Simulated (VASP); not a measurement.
Set up this calculation in VASP 6.6.1, as the native input.

* Task: single point
* Functional: PBEsol
* Potentials or basis: VASP PAW PBE potentials, release 64 (K_sv, Cm, O)
* Cutoff: 520 eV
* k mesh: 6 × 6 × 6
* Occupations: gaussian, width 0.05 eV
* Spin: collinear spin
* Starting moments: [0.0, 7.0, 0.0, 0.0] μB
* Dipole correction: no
* Further INCAR settings: ALGO = Normal; EDIFF = 1e-07; NBANDS = 32

The structure of KCmO2 lies in POSCAR:

```
KCmO2
1.0
    1.8241446122      1.0531703829      6.6223410320
   -1.8241446122      1.0531703829      6.6223410320
    0.0000000000     -2.1063407659      6.6223410320
K Cm O
1 1 2
Direct
    0.5000000000      0.5000000000      0.5000000000
    0.0000000000      0.0000000000      0.0000000000
    0.2667000000      0.2667000000      0.2667000000
    0.7333000000      0.7333000000      0.7333000000
```

These files were run (other wordings do the same):

INCAR

```
PREC = Accurate
ENCUT = 520
EDIFF = 1E-7
ISMEAR = 0
SIGMA = 0.05
LREAL = F
LASPH = T
NELM = 150
ALGO = Normal
ISIF = 2
LWAVE = F
LCHARG = T
ISPIN = 2
MAGMOM = 0 7 0 0
LORBIT = 11
LMAXMIX = 6
GGA = PS
LELF = T
LVHAR = T
NBANDS = 32
```

KPOINTS

```
regular mesh
0
Gamma
  6 6 6
```

Potentials or basis: VASP PAW PBE potentials, release 64 (K_sv, Cm, O).

Command:

```console
$ cat potpaw_PBE.64/K_sv/POTCAR potpaw_PBE.64/Cm/POTCAR potpaw_PBE.64/O/POTCAR > POTCAR
$ mpirun -np 1 vasp_std > vasp.out
```

Results of the run:

The pressure is -10.3 GPa and the largest force is 1.234 eV/Å. The band gap on the k mesh is 1.32 eV and the net moment is 7.00 μB per cell. The site moments are K +0.00; Cm +6.71; O -0.01 μB. The valence electrons inside the program's atomic spheres are K 7.56; Cm 16.09; O 4.91.

Caveat: the magnetic or orbital state may not be the lowest; the cell stands under tension; the PAW data sets were made with another functional, which shifts forces and pressure a little; spin-orbit coupling is left out, which moves the levels of the heavy elements.

Wall time 14 min on 1 thread of Intel(R) Xeon(R) Platinum 8259CL CPU @ 2.50GHz (Skylake/Cascade Lake) (shared host), peak memory 0.62 GiB.
